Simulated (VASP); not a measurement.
# Sc2Si2PtAu (P1) in VASP: notebook

The runs below take Sc2Si2PtAu through single point, with PBE.

Everything below comes from runs of VASP 6.6.1. Logs are shortened: lines on timing, memory, paths and dates and some standing lists are left out, and cuts for length are marked.

## 1. The cell of the first run

The typed cell holds 6 atoms: a = 4.061 Å, b = 4.056 Å, c = 6.529 Å, α = 90.17°, β = 89.70°, γ = 120.11°.

## 2. Single point, PBE

INCAR reads:

```
ALGO     = Normal         # electronic algorithm
EDIFF    = 1E-6           # SCF threshold, eV
ENCUT    = 400            # plane-wave cutoff, eV
GGA      = PE             # functional
GGA_COMPAT= False        
ISIF     = 2              # what is computed and relaxed
ISMEAR   = -1             # smearing method
LASPH    = True           # aspherical terms in the spheres
LCHARG   = False          # write CHGCAR
LREAL    = False          # projectors in reciprocal space
LWAVE    = False          # write WAVECAR
NBANDS   = 34             # bands
NELM     = 120            # most SCF steps
PREC     = Accurate       # precision mode
SIGMA    = 0.05           # smearing width, eV
```

KPOINTS reads:

```
k-points
0
Gamma
  4 4 3
```

POSCAR reads:

```
Sc2Si2PtAu
1.0
    4.0605530000     -0.0028650000      0.0105070000
   -2.0327580000      3.5103310000     -0.0061450000
    0.0169700000     -0.0016630000      6.5292900000
Sc Au Pt Si
2 1 1 2
Direct
    0.0248062092      0.0183045572      0.5087099582
    0.0034713537      0.0113344033      0.9937232343
    0.6595587393      0.3450178060      0.1936645716
    0.7023786424      0.3378932269      0.8056250314
    0.3456847520      0.7017583457      0.3257297800
    0.3155999712      0.5903915191      0.7032217817
```

Potentials or basis: VASP PAW PBE potentials, release 64 (Sc_sv, Au, Pt, Si).

Launch:

```
$ cat potpaw_PBE.64/Sc_sv/POTCAR potpaw_PBE.64/Au/POTCAR potpaw_PBE.64/Pt/POTCAR potpaw_PBE.64/Si/POTCAR > POTCAR
$ mpirun -np 1 vasp_std > vasp.out
```

OUTCAR:

```text
EDIFF = 1E-6
   ENCUT = 400
   GGA = PE
   ISIF = 2
   ISMEAR = -1
   LASPH = True
   LREAL = False
   NELM = 120
   PREC = Accurate

 ion  position               nearest neighbor table
   1  0.025  0.018  0.509-   6 2.37   5 2.54   5 2.67   5 2.68   6 2.81   6 2.85   4 2.97   3 3.03
                             4 3.08   4 3.08   3 3.13   2 3.17   3 3.19   2 3.36
   2  0.003  0.011  0.994-   4 2.53   3 2.65   4 2.67   3 2.68   3 2.71   4 2.74   6 2.78   6 3.09
                             5 3.16   5 3.16   1 3.17   6 3.20   5 3.25   1 3.36
   3  0.660  0.345  0.194-   5 2.42   5 2.51   4 2.54   5 2.56   2 2.65   2 2.68   2 2.71   1 3.03
                             1 3.13   1 3.19
   4  0.702  0.338  0.806-   6 2.26   6 2.36   2 2.53   3 2.54   2 2.67   6 2.71   2 2.74   1 2.97
                             1 3.08   1 3.08
   5  0.346  0.702  0.326-   3 2.42   6 2.50   3 2.51   1 2.54   3 2.56   1 2.67   1 2.68   2 3.16
                             2 3.16   2 3.25
   6  0.316  0.590  0.703-   4 2.26   4 2.36   1 2.37   5 2.50   4 2.71   2 2.78   1 2.81   1 2.85
                             2 3.09   2 3.20

  LATTYP: Found a triclinic cell.
 ALAT       =     4.0514552114
 B/A-ratio  =     2.3622212480
 C/A-ratio  =     1.0012261441
 COS(alpha) =     0.0001683627
 COS(beta)  =     0.4983641348
 COS(gamma) =     0.6339578012

  Lattice vectors:

 A1 = (   2.0277950000,   3.5074660000,   0.0043620000)
 A2 = (   6.0713780000,   3.5062640000,  -6.5144210000)
 A3 = (  -2.0327580000,   3.5103310000,  -0.0061450000)

Analysis of symmetry for initial positions (statically):
=====================================================================
 Subroutine PRICEL returns:
 Original cell was already a primitive cell.

 Routine SETGRP: Setting up the symmetry group for a
 triclinic supercell.

 Subroutine GETGRP returns: Found  1 space group operations
 (whereof  1 operations were pure point group operations)
 out of a pool of  2 trial point group operations.

The static configuration has the point symmetry C_1 .

Analysis of symmetry for dynamics (positions and initial velocities):
=====================================================================
 Subroutine PRICEL returns:
 Original cell was already a primitive cell.

 Routine SETGRP: Setting up the symmetry group for a
 triclinic supercell.

 Subroutine GETGRP returns: Found  1 space group operations
 (whereof  1 operations were pure point group operations)
 out of a pool of  2 trial point group operations.

The dynamic configuration has the point symmetry C_1 .

 Subroutine INISYM returns: Found  1 space group operations
 (whereof  1 operations are pure point group operations),
 and found     1 'primitive' translations

----------------------------------------------------------------------------------------

                                     Primitive cell

  volume of cell :      93.0291

  direct lattice vectors                    reciprocal lattice vectors
     4.060553000 -0.002865000  0.010507000     0.246374100  0.142668943 -0.000604003
    -2.032758000  3.510331000 -0.006145000     0.000200894  0.284989880  0.000072064
     0.016970000 -0.001663000  6.529290000    -0.000396279  0.000038632  0.153157049

  length of vectors
     4.060567605  4.056422879  6.529312265     0.284701580  0.284989960  0.153157567

  position of ions in fractional coordinates (direct lattice)
     0.024806209  0.018304557  0.508709958
     0.003471354  0.011334403  0.993723234
     0.659558739  0.345017806  0.193664572
     0.702378642  0.337893227  0.805625031
     0.345684752  0.701758346  0.325729780
     0.315599971  0.590391519  0.703221782

  ion indices of the primitive-cell ions
   primitive index   ion index
                 1           1
                 2           2
                 3           3
                 4           4
                 5           5
                 6           6

----------------------------------------------------------------------------------------

 KPOINTS: k-points

Automatic generation of k-mesh.
 Grid dimensions read from file:
 generate k-points for:    4    4    3

 Generating k-lattice:

  Cartesian coordinates                     Fractional coordinates (reciprocal lattice)
     0.061593525  0.035667236 -0.000151001     0.250000000 -0.000000000  0.000000000
     0.000050223  0.071247470  0.000018016     0.000000000  0.250000000  0.000000000
    -0.000132093  0.000012877  0.051052350     0.000000000  0.000000000  0.333333333

  Length of vectors
     0.071175395  0.071247490  0.051052522

  Shift w.r.t. Gamma in fractional coordinates (k-lattice)
     0.000000000  0.000000000  0.000000000

 Subroutine IBZKPT returns following result:
 ===========================================

 Found     26 irreducible k-points:

 Following reciprocal coordinates:
            Coordinates               Weight
  0.000000  0.000000  0.000000      1.000000
  0.250000 -0.000000  0.000000      2.000000
  0.500000 -0.000000  0.000000      1.000000
  0.000000  0.250000  0.000000      2.000000
  0.250000  0.250000 -0.000000      2.000000
  0.500000  0.250000  0.000000      2.000000
[... 16 lines left out ...]
 -0.000000 -0.250000  0.333333      2.000000
  0.250000 -0.250000  0.333333      2.000000
 [... further k-points ...]
   k-points           NKPTS =     26   k-points in BZ     NKDIM =     26   number of bands    NBANDS=     34
   number of dos      NEDOS =    301   number of ions     NIONS =      6
   total plane-waves  NPLWV =  37632
   dimension x,y,z NGX =    28 NGY =   28 NGZ =   48
   dimension x,y,z NGXF=    56 NGYF=   56 NGZF=   96
   ions per type =               2   1   1   2
   NGX,Y,Z   is equivalent  to a cutoff of  11.46, 11.48, 12.22 a.u.
   NGXF,Y,Z  is equivalent  to a cutoff of  22.93, 22.95, 24.44 a.u.
 SYSTEM =  unknown system
   PREC   = accura    normal or accurate (medium, high low for compatibility)
   ISTART =      0    job   : 0-new  1-cont  2-samecut
   ICHARG =      2    charge: 1-file 2-atom 10-const
   ISPIN  =      1    spin polarized calculation?
   LNONCOLLINEAR =      F non collinear calculations
   LSORBIT =      F    spin-orbit coupling
   LASPH  =      T    aspherical Exc in radial PAW
   ENCUT  =  400.0 eV  29.40 Ry    5.42 a.u.   6.62  6.61 10.65*2*pi/ulx,y,z
   NELM   =    120;   NELMIN=  2; NELMDL= -5     # of ELM steps
   EDIFF  = 0.1E-05   stopping-criterion for ELM
   LREAL  =      F    real-space projection
   EDIFFG = 0.1E-04   stopping-criterion for IOM
   NSW    =      0    number of steps for IOM
   IBRION =     -1    ionic relax: 0-MD 1-quasi-New 2-CG
   NFREE  =      0    steps in history (QN), initial steepest desc. (CG)
   ISIF   =      2    stress and relaxation
   ISYM   =      2    0-nonsym 1-usesym 2-fastsym
   POTIM  = 0.5000    time-step for ionic-motion
   TEBEG  =    0.0;   TEEND  =   0.0 temperature during run
   PSTRESS=    0.0 pullay stress
   NELECT =      51.0000    total number of electrons
   NUPDOWN=      -1.0000    fix difference up-down
   EMIN   =  10.00;   EMAX   =-10.00  energy-range for DOS
   EFERMI =   0.00;   METHOD = LEGACY
   ISMEAR =    -1;   SIGMA  =   0.05  broadening in eV -4-tet -1-fermi 0-gaus
   EFERMI_NEDOS =   21; number of points for ismear=-14 and -15
   IALGO  =     38    algorithm
   IMIX   =      4    mixing-type and parameters
     AMIX     =   0.40;   BMIX     =  1.00
     AMIX_MAG =   1.60;   BMIX_MAG =  1.00
  volume/ion in A,a.u.               =      15.50       104.63
  Fermi-wavevector in a.u.,A,eV,Ry     =   1.339858  2.531964 24.425427  1.795218
  Thomas-Fermi vector in A             =   2.468216
   LORBIT       =      0    0 simple, 1 ext, 2 COOP (PROOUT), +10 PAW based schemes
   GGA     = PE    functional components
   LHFCALC =     F    Hartree Fock is set to
   AEXX    =    0.0000 exact exchange contribution
   IVDW    =     0    specifies the selected vdW correction
   LEPSILON=     F    determine dielectric tensor
   LRPA    =     F    only Hartree local field effects (RPA)
 non-spin polarized calculation
  energy-cutoff  :      400.00
  volume of cell :       93.03
 maximum number of plane-waves:      1725
 NGX is ok and might be reduce to    28
   NGX = 13   NGY = 13   NGZ = 21

 number of electron      51.0000000 magnetization

 Free energy of the ion-electron system (eV)
  ---------------------------------------------------
  ext. energy  EPLUGINS =         0.00000000
  ---------------------------------------------------
  free energy    TOTEN  =       -36.12741428 eV

  energy without entropy =      -36.09299862  energy(sigma->0) =      -36.11020645

 E-fermi :   8.9128     XC(G=0): -11.9334

 val. band max:        8.8887692150   @ k =  -0.0000   0.2500   0.3333
 cond. band min:       8.9231031942   @ k =   0.2500  -0.2500   0.3333
 fundamental gap:      0.0343339792
 Fermi energy:         8.9127694686

 k-point     1 :       0.0000    0.0000    0.0000
  band No.  band energies     occupation
      1     -39.9612      2.00000
      2     -39.8596      2.00000
      3     -18.8029      2.00000
      4     -18.6790      2.00000
      5     -18.6750      2.00000
      6     -18.6245      2.00000
[... 26 lines left out ...]
     33      13.3325      0.00000
     34      13.5029      0.00000

 k-point     2 :       0.2500   -0.0000    0.0000
  band No.  band energies     occupation
      1     -39.9594      2.00000
      2     -39.8580      2.00000
      3     -18.7940      2.00000
      4     -18.6973      2.00000
      5     -18.6804      2.00000
      6     -18.6360      2.00000
[... 26 lines left out ...]
     33      12.7505      0.00000
     34      13.3049      0.00000
[... 775 lines left out ...]
     33      12.6699      0.00000
     34      13.2035      0.00000

 k-point    24 :       0.2500   -0.2500    0.3333
  band No.  band energies     occupation
      1     -39.9584      2.00000
      2     -39.8589      2.00000
      3     -18.7427      2.00000
      4     -18.6972      2.00000
      5     -18.6751      2.00000
      6     -18.6457      2.00000
[... 26 lines left out ...]
     33      12.7023      0.00000
     34      13.2284      0.00000

 [... further k-points ...]

------------------------ aborting loop because EDIFF is reached ----------------------------------------

  FORCE on cell =-STRESS in cart. coord.  units (eV):
  Direction    XX          YY          ZZ          XY          YZ          ZX
  --------------------------------------------------------------------------------------
  -------------------------------------------------------------------------------------
  Total       15.0611386     14.8268205     17.6608512     -0.4543062      0.8270938     -1.1139367
  in kB      259.3878357    255.3523322    304.1609321     -7.8242093     14.2444790    -19.1845801
  external PRESSURE =     272.9670333 kB  Pullay stress =       0.0000000 kB

 VOLUME and BASIS-vectors are now :
 -----------------------------------------------------------------------------
  energy-cutoff  :      400.00
  volume of cell :       93.03
      direct lattice vectors                 reciprocal lattice vectors
     4.060553000 -0.002865000  0.010507000     0.246374100  0.142668943 -0.000604003
    -2.032758000  3.510331000 -0.006145000     0.000200894  0.284989880  0.000072064
     0.016970000 -0.001663000  6.529290000    -0.000396279  0.000038632  0.153157049

 POSITION                                       TOTAL-FORCE (eV/Angst)
 -----------------------------------------------------------------------------------
      0.07215      0.06334      3.32166        -0.490461     -1.873714     -0.690427
      0.00792      0.03813      6.48827         0.553626     -0.542061      0.446502
      1.98012      1.20891      1.26930         0.247045      0.477962      3.540923
      2.17886      1.18276      5.26546        -1.453623     -1.065285     -3.252112
     -0.01731      2.46187      2.12610         0.473493     -0.982954     -1.137394
      0.09332      2.07040      4.59123         0.669920      3.986052      1.092508
 -----------------------------------------------------------------------------------
    total drift:                               -0.000142      0.000446      0.000026

  FREE ENERGIE OF THE ION-ELECTRON SYSTEM (eV)
  ---------------------------------------------------
  free  energy   TOTEN  =       -36.1274142758 eV

  energy  without entropy=      -36.0929986214  energy(sigma->0) =      -36.11020645
```

It took 2 min on 1 thread of Intel Xeon 8259CL, shared host; peak memory 0.22 GiB.

Results:

* Free energy: -36.1274 eV
* Pressure: 27.3 GPa
* Largest force: 4.187 eV/Å
* Band gap on the k mesh: zero (an odd number of electrons rules out a gap without spin polarisation)

Forces in eV/Å, atoms in the order of the input:
```
Sc  -0.490 -1.874 -0.690
Sc   0.554 -0.542  0.447
Au   0.247  0.478  3.541
Pt  -1.454 -1.065 -3.252
Si   0.473 -0.983 -1.137
Si   0.670  3.986  1.093
```

Caveat: the k points lie up to 0.45 Å⁻¹ apart, too coarse for converged energies and pressures of a metal; spin-orbit coupling is left out, which moves the levels of the heavy elements; forces of over 1 eV/Å act on the atoms, so gaps and moduli don't describe the material at rest.

(Continued in part 2 of 2.)

The gap in the log of VASP goes by the Fermi energy; the results here count the filled bands.